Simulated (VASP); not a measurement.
Wanted: the native input for a VASP 6.6.1 run.

| Quantity | Value |
| --- | --- |
| Task | single point |
| Functional | PBE |
| Dispersion | D3(BJ) |
| Potentials or basis | VASP PAW PBE potentials, release 64 (Se, Mo_sv) |
| Cutoff | 400 eV |
| k mesh | 9 × 9 × 1 |
| Occupations | gaussian, width 0.02 eV |
| Spin | no spin polarisation |
| Dipole correction | yes |
| Further INCAR settings | ALGO = Normal; EDIFF = 1e-06; NBANDS = 20; NELMDL = -8 |

The structure of MoSe2 lies in POSCAR:

```
MoSe2
1.0
    3.3700000000      0.0000000000      0.0000000000
   -1.6850000000      2.9185056108      0.0000000000
    0.0000000000      0.0000000000     32.6832869434
Se Mo
2 1
Direct
    0.3333333333      0.6666666667      0.4460772329
    0.3333333333      0.6666666667      0.5538999254
    0.0000000000      0.0000000000      0.4999876001
```

These files were run (other wordings do the same):

INCAR

```
ALGO = Normal
DIPOL = 0.5 0.5 0.500
EDIFF = 1E-6
ENCUT = 400
GGA = PE
GGA_COMPAT = F
IDIPOL = 3
ISIF = 2
ISMEAR = 0
IVDW = 12
LASPH = T
LCHARG = F
LDIPOL = T
LREAL = F
LWAVE = F
NBANDS = 20
NELM = 120
NELMDL = -8
PREC = Accurate
SIGMA = 0.02
```

KPOINTS

```
k-points
0
Gamma
  9 9 1
```

Potentials or basis: VASP PAW PBE potentials, release 64 (Se, Mo_sv).

Run with:

```console
$ cat potpaw_PBE.64/Se/POTCAR potpaw_PBE.64/Mo_sv/POTCAR > POTCAR
$ mpirun -np 1 vasp_std > vasp.out
```

Results of the run:

```json
{
 "Largest force": "1.589 eV/Å",
 "Band gap on the k mesh": "1.37 eV (least direct gap 1.42 eV)",
 "Dispersion energy per atom": "-0.323 eV"
}
```

It took 74 s on 1 thread of Intel(R) Xeon(R) Platinum 8559C (Emerald Rapids), with other jobs on the host, peak memory 0.37 GiB.
